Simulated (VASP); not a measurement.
The system is ScAsS.

```
Sc As S
1.0
     3.69353    0.00000    0.00000
    -0.03778    4.07479    0.00000
    -1.15899   -0.07753    8.58308
Sc As S
2 2 2
Direct
  0.16946 0.39712 0.02086
  0.32549 0.61002 0.46865
  0.64823 0.88682 0.99812
  0.88009 0.11970 0.53329
  0.23182 0.38106 0.73854
  0.74491 0.60527 0.24053
```

- Program: VASP 6.6.1
- Task: relaxation of cell and atoms
- Functional: PBE
- Potentials or basis: VASP PAW PBE potentials, release 64 (Sc_sv, As, S)
- Cutoff: 600 eV
- k mesh: 6 × 4 × 2
- Occupations: gaussian, width 0.1 eV
- Spin: no spin polarisation

At the start: pressure 0.4 GPa; volume 21.53 Å³/atom.

Problem. Where does the relaxation end?

Solution. Over 40 steps the energy falls by 45.3 meV/atom and the volume is 21.12 Å³/atom (-1.9 %); space group P1 (No. 1, to 0.1 Å) before and after.

The path:
```
step  energy change (eV)  largest force (eV/Å)  pressure (GPa)  volume (Å³)
   1              0.0000                0.2625            0.41       129.18
   2             -0.0096                0.1456           -0.29       130.21
   3             -0.0106                0.1614           -0.61       130.69
   4             -0.0171                0.1426           -0.12       129.85
   5             -0.0178                0.1537            0.11       129.45
   6             -0.0223                0.1210            0.11       129.32
   7             -0.0297                0.1301            0.07       128.92
   8             -0.0349                0.0807           -0.05       129.04
   9             -0.0363                0.1406           -0.12       129.13
  10             -0.0403                0.1251           -0.06       128.89
  11             -0.0461                0.1911            0.08       128.16
  12             -0.0500                0.1882            0.06       128.08
  13             -0.0619                0.1921            0.00       127.82
  14             -0.0867                0.2725            0.03       127.29
  15             -0.0154                1.1538            1.18       126.17
  16             -0.0912                0.3207            0.08       127.16
  17             -0.0916                0.5464            0.41       126.67
  18             -0.0959                0.4072            0.17       126.96
  19             -0.0964                0.4551            0.24       126.86
  20             -0.0984                0.4697            0.26       126.84
  21             -0.1014                0.5070            0.31       126.79
  22             -0.1060                0.4920            0.26       126.85
  23             -0.1188                0.4509            0.13       127.00
  24             -0.1400                0.3793           -0.10       127.31
  25             -0.1667                0.3343           -0.48       127.92
  26             -0.1660                0.5540           -1.01       129.07
  27             -0.1748                0.4317           -0.79       128.49
  28             -0.1941                0.3541           -0.39       127.68
  29             -0.2147                0.3205            0.71       125.72
  30             -0.2318                0.2971            0.12       126.49
  31             -0.2404                0.3427           -0.62       127.52
  32             -0.2577                0.1696           -0.21       126.73
  33             -0.2622                0.1558            0.16       126.11
  34             -0.2659                0.1017           -0.02       126.37
  35             -0.2671                0.1139           -0.17       126.61
  36             -0.2693                0.0549            0.16       126.23
  37             -0.2694                0.0624            0.23       126.15
  38             -0.2709                0.0453           -0.04       126.68
  39             -0.2710                0.0434           -0.13       126.86
  40             -0.2719                0.0330            0.00       126.70
```

Final structure:
```
CELL_PARAMETERS angstrom
3.63722 0.01337 -0.10712
-0.02705 3.97461 0.03312
-1.39237 -0.02487 8.80462
ATOMIC_POSITIONS crystal
Sc 0.14298 0.51127 0.03554
Sc 0.35560 0.52439 0.46424
As 0.58281 0.01739 0.95646
As 0.91621 0.02791 0.54461
S 0.25224 0.32064 0.75006
S 0.75015 0.59839 0.24909
```

The PBE cell relaxation behind this (6 atoms in its input) took 24 min of wall time on one MPI rank of AMD EPYC 9R45 (Zen 5). The command was `mpirun -np 1 vasp_std > vasp.out`. The host was shared with other jobs, which can slow a run.
